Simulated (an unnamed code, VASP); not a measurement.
## Two plane-wave programs on P

```xyz
2
Lattice="-1.6238 2.4146 1.7846 1.6238 -2.4146 1.7846 1.6238 2.4146 -1.7846" Properties=species:S:1:pos:R:3 pbc="T T T"
P     0.0000    3.6218    0.1903
P     1.6238   -1.2073    1.5943
```

Change from the starting cell: strain -0.040 along x and y, -0.040 along z, atoms carried along.

Alike in both runs: task single point; functional r2SCAN; k mesh 18 × 18 × 18; occupations gaussian, width 0.15 eV; no spin polarisation.

|  | VASP | unnamed code |
| --- | --- | --- |
| version | VASP 6.6.1 | unnamed code |
| potentials or method | VASP PAW PBE potentials, release 64 (P) | scalar-relativistic, plane waves, PAW |
| plane-wave cutoff (eV) | 520 | 500 |
| valence electrons in the cell | 10 | 10 |

VASP gave:

* gap on the k mesh at the Fermi level (eV): none
* pressure (GPa): 17.0
* traceless stress, the component that is largest in VASP (GPa): 4.68
* rms of the force components (eV/Å): 0.631

Estimate the unnamed code's values.

gap on the k mesh at the Fermi level (eV): none; pressure (GPa): 17.8; traceless stress, the component that is largest in VASP (GPa): 5.11; rms of the force components (eV/Å): 0.703.

VASP's potentials were made for PBE, not for r2SCAN. Atom by atom the forces differ by 0.072 eV/Å (rms over components). A gap of «none» marks a metal or a gap that the smearing closes. With one functional, cell and mesh, what is left measures potentials, basis and numerics.

Time and hardware:

- unnamed code: 41 s of wall time on 1 thread of an AMD EPYC (Zen 3), started by `dft run input.yaml --threads 1 --pin off --max-ram 2560MiB --backend cpu --events-out ev --progress --plain --runs-dir out`.

Each run was timed once on a shared host, so it is rough. A run may also have computed things that aren't shown. The unnamed code was a development build. These times show the scale of the cost.
